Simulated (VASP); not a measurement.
A run of VASP 6.6.1:

The input INCAR:

```
PREC     = Accurate       # precision mode
ENCUT    = 520            # plane-wave cutoff, eV
EDIFF    = 1E-6           # SCF threshold, eV
ISMEAR   = 0              # smearing method
SIGMA    = 0.05           # smearing width, eV
LREAL    = F              # projectors in reciprocal space
LASPH    = T              # aspherical terms in the spheres
NELM     = 80             # most SCF steps
ALGO     = Normal         # electronic algorithm
ISIF     = 2              # what is computed and relaxed
LWAVE    = F              # write WAVECAR
LCHARG   = T              # write CHGCAR
LDIPOL   = T            
IDIPOL   = 3            
DIPOL    = 0.5 0.5 0.500
GGA      = PE             # functional
LELF     = T              # ELF
LVHAR    = T            
LVACPOTAV= T            
NBANDS   = 36             # bands
```

KPOINTS

```
Automatic mesh
0
Gamma
  9 9 1
```

Contents of POSCAR:

```
AlN
1.0
    3.1302395629      0.0000000000      0.0000000000
   -1.5651197815      2.7108669814      0.0000000000
    0.0000000000      0.0000000000     28.1393661353
N Al
6 6
Direct
    0.3333333333      0.6666666667      0.2786939405
    0.6666666667      0.3333333333      0.3610810255
    0.3333333333      0.6666666667      0.4471760416
    0.6666666667      0.3333333333      0.5345788167
    0.3333333333      0.6666666667      0.6220069074
    0.6666666667      0.3333333333      0.7102346911
    0.6666666667      0.3333333333      0.2890317804
    0.3333333333      0.6666666667      0.3760825544
    0.6666666667      0.3333333333      0.4637216700
    0.3333333333      0.6666666667      0.5512123203
    0.6666666667      0.3333333333      0.6387160493
    0.3333333333      0.6666666667      0.7274642027
```

Potentials or basis: VASP PAW PBE potentials, release 64 (N, Al).

Command:

```console
$ cat potpaw_PBE.64/N/POTCAR potpaw_PBE.64/Al/POTCAR > POTCAR
$ mpirun -np 1 vasp_std > vasp.out
```

Hardware: 1 thread of AMD EPYC 9R45 96-Core Processor (Zen 5) (shared host).

Question: Estimate the wall time of this run.

Answer: It took 2.3 min on 1 thread of AMD EPYC 9R45 96-Core Processor (Zen 5), with other jobs on the host, peak memory 0.33 GiB. Counts: scf iterations 37, k points 12.
